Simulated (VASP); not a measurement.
# Ag (Fm-3m) in VASP: notebook

Ag is run at these levels: PBEsol; tasks: single point, relaxation of cell and atoms.

Everything below comes from runs of VASP 6.6.1. Logs are shortened: lines on timing, memory, paths and dates and some standing lists are left out, and cuts for length are marked.

## 1. The cell of the first run

The structure is cubic, space group Fm-3m (No. 225). Conventional cell: a = 3.785 Å, b = 3.785 Å, c = 3.785 Å, α = 90.00°, β = 90.00°, γ = 90.00°. Ag (site symmetry m-3m) has 12 Ag at 2.68 Å within 3.5 Å.

## 2. Single point, PBEsol (13.55 Å³/atom)

INCAR

```
SYSTEM = Ag
  PREC = Accurate
  ENCUT = 500
  EDIFF = 1E-6
  ISMEAR = -1
  SIGMA = 0.1
  LREAL = .FALSE.
  LASPH = .TRUE.
  NELM = 120
  ALGO = Normal
  ISIF = 2
  LWAVE = .FALSE.
  LCHARG = .FALSE.
  GGA = PS
  NBANDS = 12
  GGA_COMPAT = .FALSE.
```

KPOINTS

```
regular mesh
0
G
  17 17 17
  0 0 0
```

POSCAR

```
Ag
1.0
    0.0000000000      1.8924173160      1.8924173160
    1.8924173160      0.0000000000      1.8924173160
    1.8924173160      1.8924173160      0.0000000000
Ag
1
Direct
    0.0000000000      0.0000000000      0.0000000000
```

Potentials or basis: VASP PAW PBE potentials, release 64 (Ag).

Command:

```console
> cat potpaw_PBE.64/Ag/POTCAR > POTCAR
> mpirun -np 1 vasp_std > vasp.out
```

OUTCAR:

```text
SYSTEM = Ag
   PREC = Accurate
   ENCUT = 500
   EDIFF = 1E-6
   ISMEAR = -1
   LREAL = .FALSE.
   LASPH = .TRUE.
   NELM = 120
   ISIF = 2
   GGA = PS

 ion  position               nearest neighbor table
   1  0.000  0.000  0.000-

  LATTYP: Found a face centered cubic cell.
 ALAT       =     3.7848346320

  Lattice vectors:

 A1 = (   0.0000000000,   1.8924173160,   1.8924173160)
 A2 = (   1.8924173160,   0.0000000000,   1.8924173160)
 A3 = (   1.8924173160,   1.8924173160,   0.0000000000)

Analysis of symmetry for initial positions (statically):
=====================================================================
 Subroutine PRICEL returns:
 Original cell was already a primitive cell.

 Routine SETGRP: Setting up the symmetry group for a
 face centered cubic supercell.

 Subroutine GETGRP returns: Found 48 space group operations
 (whereof 48 operations were pure point group operations)
 out of a pool of 48 trial point group operations.

The static configuration has the point symmetry O_h .

Analysis of symmetry for dynamics (positions and initial velocities):
=====================================================================
 Subroutine PRICEL returns:
 Original cell was already a primitive cell.

 Routine SETGRP: Setting up the symmetry group for a
 face centered cubic supercell.

 Subroutine GETGRP returns: Found 48 space group operations
 (whereof 48 operations were pure point group operations)
 out of a pool of 48 trial point group operations.

The dynamic configuration has the point symmetry O_h .

 Subroutine INISYM returns: Found 48 space group operations
 (whereof 48 operations are pure point group operations),
 and found     1 'primitive' translations

----------------------------------------------------------------------------------------

                                     Primitive cell

  volume of cell :      13.5544

  direct lattice vectors                    reciprocal lattice vectors
     0.000000000  1.892417316  1.892417316    -0.264212336  0.264212336  0.264212336
     1.892417316  0.000000000  1.892417316     0.264212336 -0.264212336  0.264212336
     1.892417316  1.892417316  0.000000000     0.264212336  0.264212336 -0.264212336

  length of vectors
     2.676282234  2.676282234  2.676282234     0.457629190  0.457629190  0.457629190

  position of ions in fractional coordinates (direct lattice)
     0.000000000  0.000000000  0.000000000

  ion indices of the primitive-cell ions
   primitive index   ion index
                 1           1

----------------------------------------------------------------------------------------

 KPOINTS: regular mesh

Automatic generation of k-mesh.
 Grid dimensions read from file:
 generate k-points for:   17   17   17

 Generating k-lattice:

  Cartesian coordinates                     Fractional coordinates (reciprocal lattice)
    -0.015541902  0.015541902  0.015541902     0.058823529  0.000000000  0.000000000
     0.015541902 -0.015541902  0.015541902     0.000000000  0.058823529  0.000000000
     0.015541902  0.015541902 -0.015541902     0.000000000  0.000000000  0.058823529

  Length of vectors
     0.026919364  0.026919364  0.026919364

  Shift w.r.t. Gamma in fractional coordinates (k-lattice)
     0.000000000  0.000000000  0.000000000

 Subroutine IBZKPT returns following result:
 ===========================================

 Found    165 irreducible k-points:

 Following reciprocal coordinates:
            Coordinates               Weight
  0.000000  0.000000  0.000000      1.000000
  0.058824  0.000000  0.000000      8.000000
  0.117647  0.000000  0.000000      8.000000
  0.176471  0.000000  0.000000      8.000000
  0.235294  0.000000  0.000000      8.000000
  0.294118  0.000000  0.000000      8.000000
[... 16 lines left out ...]
 -0.176471  0.058824  0.000000     24.000000
 -0.117647  0.058824  0.000000     24.000000
 [... further k-points ...]
   k-points           NKPTS =    165   k-points in BZ     NKDIM =    165   number of bands    NBANDS=     12
   number of dos      NEDOS =    301   number of ions     NIONS =      1
   total plane-waves  NPLWV =   8000
   dimension x,y,z NGX =    20 NGY =   20 NGZ =   20
   dimension x,y,z NGXF=    40 NGYF=   40 NGZF=   40
   ions per type =               1
   NGX,Y,Z   is equivalent  to a cutoff of  12.42, 12.42, 12.42 a.u.
   NGXF,Y,Z  is equivalent  to a cutoff of  24.85, 24.85, 24.85 a.u.
 SYSTEM =  Ag
   PREC   = accura    normal or accurate (medium, high low for compatibility)
   ISTART =      0    job   : 0-new  1-cont  2-samecut
   ICHARG =      2    charge: 1-file 2-atom 10-const
   ISPIN  =      1    spin polarized calculation?
   LNONCOLLINEAR =      F non collinear calculations
   LSORBIT =      F    spin-orbit coupling
   LASPH  =      T    aspherical Exc in radial PAW
   ENCUT  =  500.0 eV  36.75 Ry    6.06 a.u.   4.88  4.88  4.88*2*pi/ulx,y,z
   NELM   =    120;   NELMIN=  2; NELMDL= -5     # of ELM steps
   EDIFF  = 0.1E-05   stopping-criterion for ELM
   LREAL  =      F    real-space projection
[... 7 lines left out ...]
   TEBEG  =    0.0;   TEEND  =   0.0 temperature during run
   PSTRESS=    0.0 pullay stress
   NELECT =      11.0000    total number of electrons
   NUPDOWN=      -1.0000    fix difference up-down
   EMIN   =  10.00;   EMAX   =-10.00  energy-range for DOS
   EFERMI =   0.00;   METHOD = LEGACY
   ISMEAR =    -1;   SIGMA  =   0.10  broadening in eV -4-tet -1-fermi 0-gaus
   EFERMI_NEDOS =   21; number of points for ismear=-14 and -15
   IALGO  =     38    algorithm
   IMIX   =      4    mixing-type and parameters
     AMIX     =   0.40;   BMIX     =  1.00
     AMIX_MAG =   1.60;   BMIX_MAG =  1.00
  volume/ion in A,a.u.               =      13.55        91.47
  Fermi-wavevector in a.u.,A,eV,Ry     =   1.527023  2.885654 31.726040  2.331798
  Thomas-Fermi vector in A             =   2.634976
   LORBIT       =      0    0 simple, 1 ext, 2 COOP (PROOUT), +10 PAW based schemes
   GGA     = PS    functional components
   LHFCALC =     F    Hartree Fock is set to
   AEXX    =    0.0000 exact exchange contribution
   IVDW    =     0    specifies the selected vdW correction
   LEPSILON=     F    determine dielectric tensor
   LRPA    =     F    only Hartree local field effects (RPA)
 non-spin polarized calculation
  energy-cutoff  :      500.00
  volume of cell :       13.55
 maximum number of plane-waves:       354
   NGX =  9   NGY =  9   NGZ =  9

 number of electron      10.9999996 magnetization

 Free energy of the ion-electron system (eV)
  ---------------------------------------------------
  ext. energy  EPLUGINS =         0.00000000
  ---------------------------------------------------
  free energy    TOTEN  =        -2.98027141 eV

  energy without entropy =       -2.97310320  energy(sigma->0) =       -2.97668730

 E-fermi :  12.0488     XC(G=0): -13.8361

 val. band max:       11.9154065691   @ k =   0.4706   0.1765   0.0000
 cond. band min:      12.0849657849   @ k =   0.4706   0.4118   0.0588
 fundamental gap:      0.1695592157
 Fermi energy:        12.0487723484

 k-point     1 :       0.0000    0.0000    0.0000
  band No.  band energies     occupation
      1       2.1732      2.00000
      2       6.0921      2.00000
      3       6.0921      2.00000
      4       6.0921      2.00000
      5       7.6544      2.00000
      6       7.6544      2.00000
      7      28.1329      0.00000
      8      33.0881      0.00000
      9      33.0881      0.00000
     10      33.0881      0.00000
     11      38.6052      0.00000
     12      41.7113      0.00000

 k-point     2 :       0.0588    0.0000    0.0000
  band No.  band energies     occupation
      1       2.3046      2.00000
      2       6.0506      2.00000
      3       6.1358      2.00000
      4       6.1358      2.00000
      5       7.6346      2.00000
      6       7.6346      2.00000
      7      28.2527      0.00000
      8      32.1679      0.00000
      9      33.2247      0.00000
     10      33.2247      0.00000
     11      39.2439      0.00000
     12      41.3069      0.00000

 k-point     3 :       0.1176    0.0000    0.0000
  band No.  band energies     occupation
      1       2.6805      2.00000
      2       5.9541      2.00000
      3       6.2473      2.00000
      4       6.2473      2.00000
      5       7.5967      2.00000
      6       7.5967      2.00000
      7      28.4512      0.00000
      8      30.4022      0.00000
      9      33.6057      0.00000
     10      33.6057      0.00000
     11      38.5735      0.00000
     12      40.5065      0.00000
[... 286 lines left out ...]
 k-point    23 :      -0.1765    0.0588    0.0000
  band No.  band energies     occupation
      1       3.5208      2.00000
      2       5.8135      2.00000
      3       6.4380      2.00000
      4       6.4425      2.00000
      5       7.4241      2.00000
      6       7.8840      2.00000
      7      26.9775      0.00000
      8      29.2381      0.00000
      9      33.0152      0.00000
     10      35.4224      0.00000
     11      36.0406      0.00000
     12      39.0821      0.00000

 k-point    24 :      -0.1176    0.0588    0.0000
  band No.  band energies     occupation
      1       2.9590      2.00000
      2       5.8491      2.00000
      3       6.3247      2.00000
      4       6.3612      2.00000
      5       7.4398      2.00000
      6       7.7301      2.00000
      7      28.4848      0.00000
      8      29.7271      0.00000
      9      32.7885      0.00000
     10      34.5155      0.00000
     11      37.4122      0.00000
     12      40.4414      0.00000

 [... further k-points ...]

------------------------ aborting loop because EDIFF is reached ----------------------------------------

  FORCE on cell =-STRESS in cart. coord.  units (eV):
  Direction    XX          YY          ZZ          XY          YZ          ZX
  --------------------------------------------------------------------------------------
  -------------------------------------------------------------------------------------
  Total        3.6451225      3.6451225      3.6451225     -0.0000000     -0.0000000      0.0000000
  in kB      430.8657560    430.8657560    430.8657560     -0.0000000     -0.0000000      0.0000000
  external PRESSURE =     430.8657560 kB  Pullay stress =       0.0000000 kB

 VOLUME and BASIS-vectors are now :
 -----------------------------------------------------------------------------
  energy-cutoff  :      500.00
  volume of cell :       13.55
      direct lattice vectors                 reciprocal lattice vectors
     0.000000000  1.892417316  1.892417316    -0.264212336  0.264212336  0.264212336
     1.892417316  0.000000000  1.892417316     0.264212336 -0.264212336  0.264212336
     1.892417316  1.892417316  0.000000000     0.264212336  0.264212336 -0.264212336

 POSITION                                       TOTAL-FORCE (eV/Angst)
 -----------------------------------------------------------------------------------
      0.00000      0.00000      0.00000         0.000000      0.000000      0.000000
 -----------------------------------------------------------------------------------
    total drift:                                0.000000      0.000000      0.000000

  FREE ENERGIE OF THE ION-ELECTRON SYSTEM (eV)
  ---------------------------------------------------
  free  energy   TOTEN  =        -2.9802714071 eV

  energy  without entropy=       -2.9731031996  energy(sigma->0) =       -2.97668730
```

Wall time 16 s (1 thread of Intel Xeon 8259CL, shared host); peak memory 0.14 GiB.

What came out:

```
Free energy            : -2.9803 eV
Pressure               : 43.1 GPa
Band gap on the k mesh : zero (an odd number of electrons rules out a gap without spin polarisation)
```

Caveat: the cell stands under pressure; the PAW data sets were made with another functional, which shifts forces and pressure a little.

## 3. Single point, PBEsol

INCAR

```
SYSTEM = Ag
ALGO = Normal
EDIFF = 1E-6
ENCUT = 500
GGA = PS
GGA_COMPAT = .False.
ISIF = 2
ISMEAR = -1
LASPH = .True.
LCHARG = .False.
LREAL = .False.
LWAVE = .False.
NBANDS = 12
NELM = 120
PREC = Accurate
SIGMA = 0.1
```

KPOINTS

```
k-points
0
Gamma
  17 17 17
  0 0 0
```

POSCAR

```
Ag
1.0
    0.0000000000      1.8918381286      1.8918381286
    1.8918381286      0.0000000000      1.8918381286
    1.8918381286      1.8918381286      0.0000000000
Ag
1
Direct
    0.0000000000      0.0000000000      0.0000000000
```

Potentials or basis: VASP PAW PBE potentials, release 64 (Ag).

Command:

```console
> cat potpaw_PBE.64/Ag/POTCAR > POTCAR
> mpirun -np 1 vasp_std > vasp.out
```

Run time: 17 s. Hardware: 1 thread of Intel Xeon 8259CL, shared host; peak memory 0.14 GiB.

Results (log left out):

```
Free energy            : -2.9769 eV
Pressure               : 43.4 GPa
Band gap on the k mesh : zero (an odd number of electrons rules out a gap without spin polarisation)
```

Levels at points of the mesh, in eV from the Fermi level:
| k point | band 4 | band 5 | band 6 | band 7 | band 8 | band 9 |
| --- | --- | --- | --- | --- | --- | --- |
| (0.00, 0.00, 0.00) | -5.96 | -4.40 | -4.40 | 16.08 | 21.04 | 21.04 |

Caveat: the cell stands under pressure; the PAW data sets were made with another functional, which shifts forces and pressure a little.

## 4. Single point, PBEsol

INCAR

```
SYSTEM = Ag
  PREC = Accurate
  ENCUT = 500
  EDIFF = 1E-6
  ISMEAR = -1
  SIGMA = 0.1
  LREAL = .False.
  LASPH = .True.
  NELM = 120
  ALGO = Normal
  ISIF = 2
  LWAVE = .False.
  LCHARG = .True.
  GGA = PS
  LELF = .True.
  LVHAR = .True.
  NBANDS = 12
  GGA_COMPAT = .False.
```

KPOINTS

```
regular mesh
0
Gamma
  17 17 17
  0 0 0
```

POSCAR

```
Ag
1.0
    0.0000000000      1.8917367143      1.8917367143
    1.8917367143      0.0000000000      1.8917367143
    1.8917367143      1.8917367143      0.0000000000
Ag
1
Direct
    0.0000000000      0.0000000000      0.0000000000
```

Command:

```console
> cat potpaw_PBE.64/Ag/POTCAR > POTCAR
> mpirun -np 1 vasp_std > vasp.out
```

Run time: 17 s. Hardware: 1 thread of Intel Xeon 8259CL, shared host; peak memory 0.14 GiB.

It converged, with:

```
Free energy            : -2.9763 eV
Pressure               : 43.4 GPa
Band gap on the k mesh : zero (an odd number of electrons rules out a gap without spin polarisation)
```

Levels at points of the mesh, in eV from the Fermi level:
| k point | band 3 | band 4 | band 5 | band 6 | band 7 | band 8 | band 9 | band 10 |
| --- | --- | --- | --- | --- | --- | --- | --- | --- |
| (0.00, 0.00, 0.00) | -5.96 | -5.96 | -4.40 | -4.40 | 16.08 | 21.05 | 21.05 | 21.05 |

Caveat: the cell stands under pressure; the PAW data sets were made with another functional, which shifts forces and pressure a little.

## 5. Single point, PBEsol

This run uses another cell than the first one, of 16.65 Å³/atom.

INCAR

```
SYSTEM = Ag
PREC = Accurate ; ENCUT = 500
EDIFF = 1E-6 ; ISMEAR = -1
SIGMA = 0.1 ; LREAL = .FALSE.
LASPH = .TRUE. ; NELM = 120
ALGO = Normal ; ISIF = 2
LWAVE = .FALSE. ; LCHARG = .FALSE.
GGA = PS ; NBANDS = 12
GGA_COMPAT = .FALSE.
```

KPOINTS

```
Automatic mesh
0
G
  17 17 17
  0 0 0
```

POSCAR

```
Ag
1.0
    0.0000000000      2.0267901189      2.0267901189
    2.0267901189      0.0000000000      2.0267901189
    2.0267901189      2.0267901189      0.0000000000
Ag
1
Direct
    0.0000000000      0.0000000000      0.0000000000
```

Potentials or basis: VASP PAW PBE potentials, release 64 (Ag).

Command:

```console
> cat potpaw_PBE.64/Ag/POTCAR > POTCAR
> mpirun -np 1 vasp_std > vasp.out
```

OUTCAR:

```text
SYSTEM = Ag
   PREC = Accurate
   ENCUT = 500
   EDIFF = 1E-6
   ISMEAR = -1
   LREAL = .FALSE.
   LASPH = .TRUE.
   NELM = 120
   ISIF = 2
   GGA = PS

 ion  position               nearest neighbor table
   1  0.000  0.000  0.000-

  LATTYP: Found a face centered cubic cell.
 ALAT       =     4.0535802378

  Lattice vectors:

 A1 = (   0.0000000000,   2.0267901189,   2.0267901189)
 A2 = (   2.0267901189,   0.0000000000,   2.0267901189)
[... 539 lines left out ...]
     12      33.8838      0.00000

 [... further k-points ...]

------------------------ aborting loop because EDIFF is reached ----------------------------------------

  FORCE on cell =-STRESS in cart. coord.  units (eV):
  Direction    XX          YY          ZZ          XY          YZ          ZX
  --------------------------------------------------------------------------------------
  -------------------------------------------------------------------------------------
  Total       -0.0186943     -0.0186943     -0.0186943      0.0000000      0.0000000     -0.0000000
  in kB       -1.7987158     -1.7987158     -1.7987158      0.0000000      0.0000000     -0.0000000
  external PRESSURE =      -1.7987158 kB  Pullay stress =       0.0000000 kB

 VOLUME and BASIS-vectors are now :
 -----------------------------------------------------------------------------
  energy-cutoff  :      500.00
  volume of cell :       16.65
      direct lattice vectors                 reciprocal lattice vectors
     0.000000000  2.026790119  2.026790119    -0.246695499  0.246695499  0.246695499
     2.026790119  0.000000000  2.026790119     0.246695499 -0.246695499  0.246695499
     2.026790119  2.026790119  0.000000000     0.246695499  0.246695499 -0.246695499

 POSITION                                       TOTAL-FORCE (eV/Angst)
 -----------------------------------------------------------------------------------
      0.00000      0.00000      0.00000         0.000000      0.000000      0.000000
 -----------------------------------------------------------------------------------
    total drift:                                0.000000      0.000000     -0.000000

  FREE ENERGIE OF THE ION-ELECTRON SYSTEM (eV)
  ---------------------------------------------------
  free  energy   TOTEN  =        -3.3114887974 eV

  energy  without entropy=       -3.3007438279  energy(sigma->0) =       -3.30611631
```

OSZICAR:

```text
N       E                     dE             d eps       ncg     rms          rms(c)
DAV:   1     0.507559732746E+02    0.50756E+02   -0.53445E+03  3968   0.804E+02
DAV:   2    -0.283212650903E+01   -0.53588E+02   -0.50924E+02  4644   0.193E+02
DAV:   3    -0.367075748506E+01   -0.83863E+00   -0.83820E+00  4664   0.252E+01
DAV:   4    -0.367332686427E+01   -0.25694E-02   -0.25693E-02  4588   0.148E+00
DAV:   5    -0.367334623813E+01   -0.19374E-04   -0.19374E-04  4712   0.112E-01    0.590E+00
DAV:   6    -0.332662883268E+01    0.34672E+00   -0.13828E+00  4304   0.105E+01    0.351E+00
DAV:   7    -0.331575321670E+01    0.10876E-01   -0.12054E-02  4568   0.102E+00    0.199E+00
DAV:   8    -0.331147975775E+01    0.42735E-02   -0.76086E-04  4608   0.191E-01    0.108E-01
DAV:   9    -0.331148713204E+01   -0.73743E-05   -0.92323E-06  4544   0.219E-02    0.200E-02
DAV:  10    -0.331148904370E+01   -0.19117E-05   -0.22948E-06  4676   0.122E-02    0.511E-03
DAV:  11    -0.331148879738E+01    0.24631E-06   -0.76211E-08  2428   0.228E-03
   1 F= -.33114888E+01 E0= -.33061163E+01  d E =-.107450E-01
```

Wall time 18 s (1 thread of Intel Xeon 8259CL, shared host); peak memory 0.16 GiB.

Results:

| Property | Result |
| --- | --- |
| Free energy | -3.3115 eV |
| Pressure | -0.2 GPa |
| Band gap on the k mesh | zero (an odd number of electrons rules out a gap without spin polarisation) |

Levels at points of the mesh, in eV from the Fermi level:
```csv
k point,band 2,band 3,band 4,band 5,band 6,band 7,band 8,band 9,band 10,band 11
"(0.00, 0.00, 0.00)",-4.93,-4.93,-4.93,-3.84,-3.84,15.97,19.68,19.68,19.68,24.56
```

Caveat: the PAW data sets were made with another functional, which shifts forces and pressure a little.

[end of part 1 of 2]

The gap in the log of VASP goes by the Fermi energy; the results here count the filled bands.